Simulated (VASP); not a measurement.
W: single point with PBE+D4

The system is W.

```
CELL_PARAMETERS angstrom
-1.57500 1.57500 1.57500
1.57500 -1.57500 1.57500
1.57500 1.57500 -1.57500
ATOMIC_POSITIONS crystal
W 0.00000 0.00000 0.00000
```

```json
{
  "Program": "VASP 6.6.1",
  "Task": "single point",
  "Functional": "PBE",
  "Dispersion": "D4",
  "Potentials or basis": "VASP PAW PBE potentials, release 64 (W_sv)",
  "Cutoff": "500 eV",
  "k mesh": "8 × 8 × 8",
  "Occupations": "gaussian, width 0.1 eV",
  "Spin": "no spin polarisation"
}
```

```yaml
Pressure: 4.5 GPa
Band_gap_on_the_k_mesh: zero (bands 7 and 8 overlap by 6.52 eV)
Dispersion_energy_per_atom: -0.732 eV
```

Levels at points of the mesh, in eV from the Fermi level:
```
           k point  band 3  band 4  band 5  band 6  band 7  band 8  band 9  band 10  band 11  band 12
(0.00, 0.00, 0.00)  -37.48  -37.48   -9.49   -1.02   -1.02   -1.02    2.52     2.52    14.78    14.78
(0.50, 0.00, 0.00)  -37.91  -37.48   -6.14   -3.41    0.96    2.43    3.42     6.51    11.55    11.75
(0.50, 0.50, 0.50)  -38.42  -38.42   -5.72   -5.72    5.50    5.50    5.50     8.59     8.59     8.59
```

It took 3.8 s on 1 thread of Intel Xeon 8481C, with other jobs on the host, peak memory 0.13 GiB.

Caveat: the cell stands under pressure; spin-orbit coupling is left out, which moves the levels of the heavy elements.
